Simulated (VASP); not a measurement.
# Nb2Te5 (Pmmm) in VASP: single point with PBE

Aim: the single point of Nb2Te5 with PBE.

Program: VASP 6.6.1. These are calculated values, not measurements. Logs are shortened: lines on timing, memory, paths and dates and some standing lists are left out, and cuts for length are marked.

**1. The cell of the first run**

Symmetry: Pmmm, No. 47, orthorhombic system. Conventional cell: a = 5.152 Å, b = 5.389 Å, c = 8.876 Å, α = 90.00°, β = 90.00°, γ = 90.00°. Within 3.6 Å of Nb (site symmetry mmm) lie 6 Te at 2.69 to 3.03 Å. Within 3.4 Å of Nb (site symmetry mmm) lie 6 Te at 2.58 to 2.85 Å. Te (site symmetry mm2) has 3 Nb at 2.85 to 3.03 Å and 9 Te at 3.18 to 4.05 Å within 4.1 Å. Within 3.6 Å of Te (site symmetry mmm) lie 2 Nb at 2.69 Å. Within 3.4 Å of Te (site symmetry mmm) lie 2 Nb at 2.58 Å. Te (site symmetry mmm) has 2 Nb at 2.69 Å and 8 Te at 3.73 to 3.92 Å within 4.0 Å.

The cell was generated, and may not be a known phase.

**2. Single point, PBE**

The input, INCAR:

```
  PREC = Accurate
  ENCUT = 500
  EDIFF = 1E-6
  ISMEAR = 0
  SIGMA = 0.2
  LREAL = False
  LASPH = True
  NELM = 120
  ALGO = Normal
  ISIF = 2
  LWAVE = False
  LCHARG = True
  GGA = PE
  LELF = True
  LVHAR = True
  NBANDS = 37
  GGA_COMPAT = False
```

The input, KPOINTS:

```
Automatic mesh
0
Gamma
  3 3 2
```

The input, POSCAR:

```
Nb2Te5
1.0
    5.1521416857      0.0000000000      0.0000000000
    0.0000000000      5.3885593829      0.0000000000
    0.0000000000      0.0000000000      8.8762326738
Nb Te
2 5
Direct
    0.5000000000      0.0000000000      0.5000000000
    0.0000000000      0.0000000000      0.0000000000
    0.0000000000      0.0000000000      0.3210440576
    0.0000000000      0.0000000000      0.6789559424
    0.5000000000      0.5000000000      0.5000000000
    0.5000000000      0.0000000000      0.0000000000
    0.0000000000      0.5000000000      0.0000000000
```

Potentials or basis: VASP PAW PBE potentials, release 64 (Nb_sv, Te).

On the command line:

```bash
$ cat potpaw_PBE.64/Nb_sv/POTCAR potpaw_PBE.64/Te/POTCAR > POTCAR
$ mpirun -np 1 vasp_std > vasp.out
```

OUTCAR:

```text
PREC = Accurate
   ENCUT = 500
   EDIFF = 1E-6
   ISMEAR = 0
   LREAL = False
   LASPH = True
   NELM = 120
   ISIF = 2
   GGA = PE

 ion  position               nearest neighbor table
   1  0.500  0.000  0.500-   5 2.69   5 2.69   3 3.03   4 3.03   3 3.03   4 3.03
   2  0.000  0.000  0.000-   6 2.58   6 2.58   7 2.69   7 2.69   3 2.85   4 2.85
   3  0.000  0.000  0.321-   2 2.85   1 3.03   1 3.03   4 3.18
   4  0.000  0.000  0.679-   2 2.85   1 3.03   1 3.03   3 3.18
   5  0.500  0.500  0.500-   1 2.69   1 2.69
   6  0.500  0.000  0.000-   2 2.58   2 2.58
   7  0.000  0.500  0.000-   2 2.69   2 2.69

  LATTYP: Found a simple orthorhombic cell.
 ALAT       =     5.1521416857
 B/A-ratio  =     1.0458872662
 C/A-ratio  =     1.7228238692

  Lattice vectors:

 A1 = (   5.1521416857,   0.0000000000,   0.0000000000)
 A2 = (   0.0000000000,   5.3885593829,   0.0000000000)
 A3 = (   0.0000000000,   0.0000000000,   8.8762326738)

Analysis of symmetry for initial positions (statically):
=====================================================================
 Subroutine PRICEL returns:
 Original cell was already a primitive cell.

 Routine SETGRP: Setting up the symmetry group for a
 simple orthorhombic supercell.

 Subroutine GETGRP returns: Found  8 space group operations
 (whereof  8 operations were pure point group operations)
 out of a pool of  8 trial point group operations.

The static configuration has the point symmetry D_2h.

Analysis of symmetry for dynamics (positions and initial velocities):
=====================================================================
 Subroutine PRICEL returns:
 Original cell was already a primitive cell.

 Routine SETGRP: Setting up the symmetry group for a
 simple orthorhombic supercell.

 Subroutine GETGRP returns: Found  8 space group operations
 (whereof  8 operations were pure point group operations)
 out of a pool of  8 trial point group operations.

The dynamic configuration has the point symmetry D_2h.

 Subroutine INISYM returns: Found  8 space group operations
 (whereof  8 operations are pure point group operations),
 and found     1 'primitive' translations

----------------------------------------------------------------------------------------

                                     Primitive cell

  volume of cell :     246.4275

  direct lattice vectors                    reciprocal lattice vectors
     5.152141686  0.000000000  0.000000000     0.194094041  0.000000000  0.000000000
     0.000000000  5.388559383  0.000000000     0.000000000  0.185578358  0.000000000
     0.000000000  0.000000000  8.876232674     0.000000000  0.000000000  0.112660409

  length of vectors
     5.152141686  5.388559383  8.876232674     0.194094041  0.185578358  0.112660409

  position of ions in fractional coordinates (direct lattice)
     0.500000000  0.000000000  0.500000000
     0.000000000  0.000000000  0.000000000
     0.000000000  0.000000000  0.321044058
     0.000000000  0.000000000  0.678955942
     0.500000000  0.500000000  0.500000000
     0.500000000  0.000000000  0.000000000
     0.000000000  0.500000000  0.000000000

  ion indices of the primitive-cell ions
   primitive index   ion index
                 1           1
                 2           2
                 3           3
                 4           4
                 5           5
                 6           6
                 7           7

----------------------------------------------------------------------------------------

 KPOINTS: Automatic mesh

Automatic generation of k-mesh.
 Grid dimensions read from file:
 generate k-points for:    3    3    2

 Generating k-lattice:

  Cartesian coordinates                     Fractional coordinates (reciprocal lattice)
     0.064698014  0.000000000  0.000000000     0.333333333  0.000000000  0.000000000
     0.000000000  0.061859453  0.000000000     0.000000000  0.333333333  0.000000000
     0.000000000  0.000000000  0.056330204     0.000000000  0.000000000  0.500000000

  Length of vectors
     0.064698014  0.061859453  0.056330204

  Shift w.r.t. Gamma in fractional coordinates (k-lattice)
     0.000000000  0.000000000  0.000000000

 Subroutine IBZKPT returns following result:
 ===========================================

 Found      8 irreducible k-points:

 Following reciprocal coordinates:
            Coordinates               Weight
  0.000000  0.000000  0.000000      1.000000
  0.333333  0.000000  0.000000      2.000000
  0.000000  0.333333  0.000000      2.000000
  0.333333  0.333333  0.000000      4.000000
  0.000000  0.000000  0.500000      1.000000
  0.333333  0.000000  0.500000      2.000000
  0.000000  0.333333  0.500000      2.000000
  0.333333  0.333333  0.500000      4.000000
   k-points           NKPTS =      8   k-points in BZ     NKDIM =      8   number of bands    NBANDS=     37
   number of dos      NEDOS =    301   number of ions     NIONS =      7
   total plane-waves  NPLWV = 112000
   dimension x,y,z NGX =    40 NGY =   40 NGZ =   70
   dimension x,y,z NGXF=    80 NGYF=   80 NGZF=  140
   ions per type =               2   5
   NGX,Y,Z   is equivalent  to a cutoff of  12.91, 12.34, 13.11 a.u.
   NGXF,Y,Z  is equivalent  to a cutoff of  25.81, 24.68, 26.22 a.u.
 SYSTEM =  unknown system
   PREC   = accura    normal or accurate (medium, high low for compatibility)
   ISTART =      0    job   : 0-new  1-cont  2-samecut
   ICHARG =      2    charge: 1-file 2-atom 10-const
   ISPIN  =      1    spin polarized calculation?
   LNONCOLLINEAR =      F non collinear calculations
   LSORBIT =      F    spin-orbit coupling
   LASPH  =      T    aspherical Exc in radial PAW
   ENCUT  =  500.0 eV  36.75 Ry    6.06 a.u.   9.39  9.82 16.18*2*pi/ulx,y,z
   NELM   =    120;   NELMIN=  2; NELMDL= -5     # of ELM steps
   EDIFF  = 0.1E-05   stopping-criterion for ELM
   LREAL  =      F    real-space projection
   EDIFFG = 0.1E-04   stopping-criterion for IOM
   NSW    =      0    number of steps for IOM
   IBRION =     -1    ionic relax: 0-MD 1-quasi-New 2-CG
   NFREE  =      0    steps in history (QN), initial steepest desc. (CG)
   ISIF   =      2    stress and relaxation
   ISYM   =      2    0-nonsym 1-usesym 2-fastsym
   POTIM  = 0.5000    time-step for ionic-motion
   TEBEG  =    0.0;   TEEND  =   0.0 temperature during run
   PSTRESS=    0.0 pullay stress
   NELECT =      56.0000    total number of electrons
   NUPDOWN=      -1.0000    fix difference up-down
   EMIN   =  10.00;   EMAX   =-10.00  energy-range for DOS
   EFERMI =   0.00;   METHOD = LEGACY
   ISMEAR =     0;   SIGMA  =   0.20  broadening in eV -4-tet -1-fermi 0-gaus
   EFERMI_NEDOS =   21; number of points for ismear=-14 and -15
   IALGO  =     38    algorithm
   IMIX   =      4    mixing-type and parameters
     AMIX     =   0.40;   BMIX     =  1.00
     AMIX_MAG =   1.60;   BMIX_MAG =  1.00
  volume/ion in A,a.u.               =      35.20       237.57
  Fermi-wavevector in a.u.,A,eV,Ry     =   0.999021  1.887875 13.579189  0.998042
  Thomas-Fermi vector in A             =   2.131283
   LORBIT       =      0    0 simple, 1 ext, 2 COOP (PROOUT), +10 PAW based schemes
   GGA     = PE    functional components
   LHFCALC =     F    Hartree Fock is set to
   AEXX    =    0.0000 exact exchange contribution
   IVDW    =     0    specifies the selected vdW correction
   LEPSILON=     F    determine dielectric tensor
   LRPA    =     F    only Hartree local field effects (RPA)
 non-spin polarized calculation
 Gauss-broadening in eV      SIGMA  =   0.20
  energy-cutoff  :      500.00
  volume of cell :      246.43
 maximum number of plane-waves:      6270
 NGX is ok and might be reduce to    40

 number of electron      56.0000001 magnetization

 Free energy of the ion-electron system (eV)
  ---------------------------------------------------
  ext. energy  EPLUGINS =         0.00000000
  ---------------------------------------------------
  free energy    TOTEN  =       -35.30496966 eV

  energy without entropy =      -35.08544758  energy(sigma->0) =      -35.19520862

 E-fermi :   4.8242     XC(G=0):  -8.6961

 val. band max:        4.8070942455   @ k =   0.0000   0.3333   0.0000
 cond. band min:       4.8309303852   @ k =   0.3333   0.3333   0.0000
 fundamental gap:      0.0238361397
 Fermi energy:         4.8241592235

 k-point     1 :       0.0000    0.0000    0.0000
  band No.  band energies     occupation
      1     -50.8126      2.00000
      2     -50.5526      2.00000
      3     -26.8650      2.00000
      4     -26.8607      2.00000
      5     -26.8335      2.00000
      6     -26.7685      2.00000
[... 29 lines left out ...]
     36       6.1170      0.00000
     37       6.9356      0.00000

 k-point     2 :       0.3333    0.0000    0.0000
  band No.  band energies     occupation
      1     -50.8126      2.00000
      2     -50.5533      2.00000
      3     -26.8647      2.00000
      4     -26.8606      2.00000
      5     -26.8362      2.00000
      6     -26.7677      2.00000
[... 29 lines left out ...]
     36       6.3850      0.00000
     37       7.1133      0.00000

 k-point     3 :       0.0000    0.3333    0.0000
  band No.  band energies     occupation
      1     -50.8129      2.00000
      2     -50.5529      2.00000
      3     -26.8647      2.00000
      4     -26.8584      2.00000
      5     -26.8332      2.00000
      6     -26.7663      2.00000
[... 29 lines left out ...]
     36       7.2734      0.00000
     37       8.1596      0.00000
[... 121 lines left out ...]
 k-point     7 :       0.0000    0.3333    0.5000
  band No.  band energies     occupation
      1     -50.8129      2.00000
      2     -50.5529      2.00000
      3     -26.8647      2.00000
      4     -26.8584      2.00000
      5     -26.8332      2.00000
      6     -26.7664      2.00000
[... 29 lines left out ...]
     36       7.5419      0.00000
     37       7.7836      0.00000

 k-point     8 :       0.3333    0.3333    0.5000
  band No.  band energies     occupation
      1     -50.8128      2.00000
      2     -50.5536      2.00000
      3     -26.8644      2.00000
      4     -26.8583      2.00000
      5     -26.8358      2.00000
      6     -26.7655      2.00000
[... 29 lines left out ...]
     36       8.4354      0.00000
     37       9.0529      0.00000

------------------------ aborting loop because EDIFF is reached ----------------------------------------

  FORCE on cell =-STRESS in cart. coord.  units (eV):
  Direction    XX          YY          ZZ          XY          YZ          ZX
  --------------------------------------------------------------------------------------
  -------------------------------------------------------------------------------------
  Total       -0.7714798     -0.7465377     -0.5103122     -0.0000000      0.0000000      0.0000000
  in kB       -5.0158665     -4.8537026     -3.3178546     -0.0000000      0.0000000      0.0000000
  external PRESSURE =      -4.3958079 kB  Pullay stress =       0.0000000 kB

 VOLUME and BASIS-vectors are now :
 -----------------------------------------------------------------------------
  energy-cutoff  :      500.00
  volume of cell :      246.43
      direct lattice vectors                 reciprocal lattice vectors
     5.152141686  0.000000000  0.000000000     0.194094041  0.000000000  0.000000000
     0.000000000  5.388559383  0.000000000     0.000000000  0.185578358  0.000000000
     0.000000000  0.000000000  8.876232674     0.000000000  0.000000000  0.112660409

 POSITION                                       TOTAL-FORCE (eV/Angst)
 -----------------------------------------------------------------------------------
      2.57607      0.00000      4.43812         0.000000     -0.000000     -0.000000
      0.00000      0.00000      0.00000         0.000000     -0.000000     -0.000000
      0.00000      0.00000      2.84966         0.000000      0.000000     -0.049319
      0.00000      0.00000      6.02657        -0.000000     -0.000000      0.049319
      2.57607      2.69428      4.43812         0.000000     -0.000000     -0.000000
      2.57607      0.00000      0.00000         0.000000     -0.000000     -0.000000
      0.00000      2.69428      0.00000         0.000000     -0.000000     -0.000000
 -----------------------------------------------------------------------------------
    total drift:                                0.000000      0.000000      0.000000

  FREE ENERGIE OF THE ION-ELECTRON SYSTEM (eV)
  ---------------------------------------------------
  free  energy   TOTEN  =       -35.3049696579 eV

  energy  without entropy=      -35.0854475766  energy(sigma->0) =      -35.19520862
```

It took 2.5 min on 1 thread of Intel Xeon 8481C, shared host; peak memory 0.34 GiB.

What came out:

```yaml
Free_energy: -35.3050 eV
Pressure: -0.4 GPa
Largest_force: 0.049 eV/Å
Band_gap_on_the_k_mesh: zero (bands 28 and 29 overlap by 0.55 eV)
```

Forces in eV/Å, atoms in the order of the input:
```
Nb   0.000  0.000  0.000
Nb   0.000  0.000  0.000
Te   0.000  0.000 -0.049
Te   0.000  0.000  0.049
Te   0.000  0.000  0.000
Te   0.000  0.000  0.000
Te   0.000  0.000  0.000
```

Stress tensor (GPa, compression positive):
```
-0.50  0.00  0.00
 0.00 -0.49  0.00
 0.00  0.00 -0.33
```

Levels at points of the mesh, in eV from the Fermi level:
| k point | band 24 | band 25 | band 26 | band 27 | band 28 | band 29 | band 30 | band 31 | band 32 | band 33 |
| --- | --- | --- | --- | --- | --- | --- | --- | --- | --- | --- |
| (0.00, 0.00, 0.00) | -0.81 | -0.50 | -0.43 | -0.41 | -0.35 | -0.22 | -0.05 | 0.04 | 0.08 | 0.85 |
| (0.00, 0.00, 0.50) | -1.21 | -1.17 | -0.86 | -0.80 | -0.36 | -0.21 | -0.15 | 0.35 | 0.42 | 0.61 |

Caveat: the k points lie up to 0.41 Å⁻¹ apart, too coarse for converged energies and pressures of a metal; spin-orbit coupling is left out, which moves the levels of the heavy elements.

The gap in the log of VASP goes by the Fermi energy; the results here count the filled bands.